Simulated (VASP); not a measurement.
# Si in VASP: a series of runs, part 2 of 2

VASP 6.6.1. Earlier steps stand in the parts before.

**4. Single point, PBE, collinear spin**

File INCAR:

```
  PREC = Accurate
  ENCUT = 500
  EDIFF = 1E-6
  ISMEAR = 0
  SIGMA = 0.1
  LREAL = F
  LASPH = T
  NELM = 200
  ALGO = Normal
  ISIF = 2
  LWAVE = F
  LCHARG = F
  ISPIN = 2
  MAGMOM = 0 0.5
  LORBIT = 11
  GGA = PE
  NBANDS = 15
  GGA_COMPAT = F
```

File KPOINTS:

```
Automatic mesh
0
Gamma
  1 1 1
  0.5 0.5 0
```

File POSCAR:

```
Si
1.0
    0.0000000000      2.7218511865      2.7218511865
    2.7218511865      0.0000000000      2.7218511865
    2.7218511865      2.7218511865      0.0000000000
Si
2
Direct
    0.2735478097      0.2922032508      0.2134589584
    0.1051800272     -0.0106162674     -0.0007330965
```

Potentials or basis: VASP PAW PBE potentials, release 64 (Si).

On the command line:

```
$ cat potpaw_PBE.64/Si/POTCAR > POTCAR
$ mpirun -np 1 vasp_std > vasp.out
```

OUTCAR:

```text
PREC = Accurate
   ENCUT = 500
   EDIFF = 1E-6
   ISMEAR = 0
   LREAL = F
   LASPH = T
   NELM = 200
   ISIF = 2
   ISPIN = 2
   LORBIT = 11
   GGA = PE

 ion  position               nearest neighbor table
   1  0.274  0.292  0.213-   2 2.17   2 2.21   2 2.49   2 2.62
   2  0.105  0.989  0.999-   1 2.17   1 2.21   1 2.49   1 2.62

  LATTYP: Found a face centered cubic cell.
 ALAT       =     5.4437023730

  Lattice vectors:

[... 301 lines left out ...]
  in kB       56.3830438     -5.5951108     53.0215707     25.5310437     -2.3892878    135.5247944
  external PRESSURE =      34.6031679 kB  Pullay stress =       0.0000000 kB

 VOLUME and BASIS-vectors are now :
 -----------------------------------------------------------------------------
  energy-cutoff  :      500.00
  volume of cell :       40.33
      direct lattice vectors                 reciprocal lattice vectors
     0.000000000  2.721851186  2.721851186    -0.183698507  0.183698507  0.183698507
     2.721851186  0.000000000  2.721851186     0.183698507 -0.183698507  0.183698507
     2.721851186  2.721851186  0.000000000     0.183698507  0.183698507 -0.183698507

 POSITION                                       TOTAL-FORCE (eV/Angst)
 -----------------------------------------------------------------------------------
      1.37634      1.32556      1.53989         0.190154      4.309087      0.733177
      5.41281      3.00614      2.97924        -0.190154     -4.309087     -0.733177
 -----------------------------------------------------------------------------------
    total drift:                                0.000009      0.000011     -0.000015

  FREE ENERGIE OF THE ION-ELECTRON SYSTEM (eV)
  ---------------------------------------------------
  free  energy   TOTEN  =       -12.2805938425 eV

  energy  without entropy=      -12.2805938425  energy(sigma->0) =      -12.28059384

 total charge

# of ion       s       p       d       tot
------------------------------------------
    1        0.773   0.977   0.000   1.751
    2        0.773   0.977   0.000   1.751
--------------------------------------------------
tot          1.547   1.955   0.000   3.502

 magnetization (x)

# of ion       s       p       d       tot
------------------------------------------
    1        0.000   0.000   0.000   0.000
    2       -0.000  -0.000   0.000  -0.000
--------------------------------------------------
tot          0.000   0.000   0.000   0.000
```

OSZICAR:

```text
N       E                     dE             d eps       ncg     rms          rms(c)
DAV:   1     0.495216613134E+01    0.49522E+01   -0.27487E+03   180   0.388E+02
DAV:   2    -0.120271651437E+02   -0.16979E+02   -0.16695E+02   251   0.754E+01
DAV:   3    -0.124491375694E+02   -0.42197E+00   -0.42156E+00   229   0.952E+00
DAV:   4    -0.124517242255E+02   -0.25867E-02   -0.25865E-02   250   0.960E-01
DAV:   5    -0.124517507815E+02   -0.26556E-04   -0.26556E-04   250   0.892E-02    0.530E+00
DAV:   6    -0.123169876501E+02    0.13476E+00   -0.12299E-01   264   0.119E+00    0.322E+00
DAV:   7    -0.122626802873E+02    0.54307E-01   -0.18087E-01   264   0.155E+00    0.131E+00
DAV:   8    -0.122762639818E+02   -0.13584E-01   -0.93936E-03   250   0.474E-01    0.338E-01
DAV:   9    -0.122790721165E+02   -0.28081E-02   -0.10488E-03   257   0.144E-01    0.153E-01
DAV:  10    -0.122805118364E+02   -0.14397E-02   -0.11182E-03   250   0.155E-01    0.598E-02
DAV:  11    -0.122805698933E+02   -0.58057E-04   -0.76676E-05   264   0.443E-02    0.391E-02
DAV:  12    -0.122805893913E+02   -0.19498E-04   -0.17285E-05   257   0.216E-02    0.176E-02
DAV:  13    -0.122805937518E+02   -0.43605E-05   -0.71490E-06   257   0.142E-02    0.305E-03
DAV:  14    -0.122805938425E+02   -0.90663E-07   -0.32949E-07   217   0.279E-03
   1 F= -.12280594E+02 E0= -.12280594E+02  d E =-.165723E-13  mag=     0.0000
```

Wall time 11 s (1 thread of Intel Xeon 8259CL, shared host); peak memory 0.15 GiB.

Results:

| Item | Value |
| --- | --- |
| Free energy | -12.2806 eV |
| Pressure | 3.5 GPa |
| Largest force | 4.375 eV/Å |
| Band gap on the k mesh | 2.40 eV, direct |
| Net moment | 0.00 μB per cell |
| Valence electrons inside the program's atomic spheres | Si 1.75 |

Forces on the atoms (eV/Å):
```
Si   0.190  4.309  0.733
Si  -0.190 -4.309 -0.733
```

Caveat: the k points lie up to 2.00 Å⁻¹ apart; forces of over 1 eV/Å act on the atoms, so gaps and moduli don't describe the material at rest.

**5. The runs side by side**

| spin | cell | k mesh | cutoff (eV) | smearing | gap on the mesh (eV) | pressure (GPa) | largest force (eV/Å) |
| --- | --- | --- | --- | --- | --- | --- | --- |
| off | a = 3.849 Å, angles 60.0°, 2 atoms | 1 × 5 × 3, shifted | 520 | gaussian 0.1 eV | 0.72 | 10.6 | 3.07 |
| off | a = 3.969, b = 3.812, c = 3.519 Å, angles 61.1, 62.5, 66.8°, 2 atoms | 1 × 3 × 9 | 520 | methfessel-paxton 0.136057 eV | 0.08 | 13.1 | 2.19 |
| collinear | a = 3.849 Å, angles 60.0°, 2 atoms | 1 × 1 × 1, shifted | 500 | gaussian 0.1 eV | 2.40 | 3.5 | 4.38 |

Alike in all rows: task single point; level PBE; potentials or basis VASP PAW PBE potentials, release 64 (Si).

Caveats: all runs use coarse meshes; forces of over 1 eV/Å act on the atoms, so gaps and moduli don't describe the material at rest.

Total energies depend on the potentials used, so only differences within one code and one set of settings carry meaning.
